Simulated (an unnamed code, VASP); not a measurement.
Cu19Si in VASP and in the unnamed code

```
CELL_PARAMETERS angstrom
4.97511 0.00000 0.00000
-2.48756 4.30857 0.00000
0.00000 0.00000 20.12436
ATOMIC_POSITIONS crystal
Cu 0.00000 0.00000 0.29899
Cu 0.00021 0.50011 0.29812
Cu 0.49989 0.99979 0.29812
Cu 0.49989 0.50011 0.29812
Cu 0.33437 0.16718 0.39924
Cu 0.33333 0.66667 0.39714
Cu 0.83282 0.16718 0.39924
Cu 0.83282 0.66563 0.39924
Cu 0.66667 0.83333 0.50000
Cu 0.16667 0.33333 0.50000
Cu 0.16667 0.83333 0.50000
Cu 0.99897 0.49948 0.60076
Cu 0.00000 0.00000 0.60285
Cu 0.50052 0.49948 0.60076
Cu 0.50052 0.00103 0.60076
Cu 0.33333 0.66667 0.70101
Cu 0.33312 0.16656 0.70188
Cu 0.83344 0.66688 0.70188
Cu 0.83344 0.16656 0.70188
Si 0.66667 0.33333 0.50000
```

Alike in both runs: functional LDA; k mesh 6 × 6 × 1; occupations methfessel-paxton of order 1, width 0.1 eV; no spin polarisation.

The unnamed code relaxed the structure, and its values are those at the end. VASP's run is a single point on that final structure, the one shown.

|  | VASP | unnamed code |
| --- | --- | --- |
| version | VASP 6.6.1 | unnamed code |
| potentials or method | VASP PAW LDA potentials, release 64 (Cu, Si) | scalar-relativistic, plane waves, PAW |
| plane-wave cutoff (eV) | 520 | 420 |
| valence electrons in the cell | 213 | 365 |

```tsv
	VASP	unnamed code	unnamed code less VASP
gap on the k mesh at the Fermi level (eV)	none	none	-
rms of the force components (eV/Å)	0.012	0.003	-0.0082
```

The unnamed code warns that its potentials were made for another functional, while VASP's fit it. LDA's correlation is that of Perdew and Zunger in VASP and of Perdew and Wang (1992) in the unnamed code. A gap of «none» marks a metal or a gap that the smearing closes. VASP's potentials hold 213 valence electrons a cell and the unnamed code's 365, so a difference there can come from the potentials and not from the codes. The unnamed code's warnings: structure snapped to symmetry, vacuum density over bound.

Time and hardware:

|  | VASP | unnamed code |
| --- | --- | --- |
| wall time | not given | 77 s |
| run on | 1 core | 4 threads |
| processor | virtual AMD Turin | Intel Xeon Platinum 8259CL (Skylake/Cascade Lake) |
| launch command | `mpirun -np 1 vasp_std > vasp.out` | `dft run input.yaml --threads 4 --pin off --max-ram 10240MiB --backend cpu --events-out ev --progress --plain --runs-dir out` |

Each run was timed once on a host shared with other jobs, which can slow it. The unnamed code's time covers its whole relaxation, of 3 steps. The unnamed code was a development build. These times show the scale of the cost.
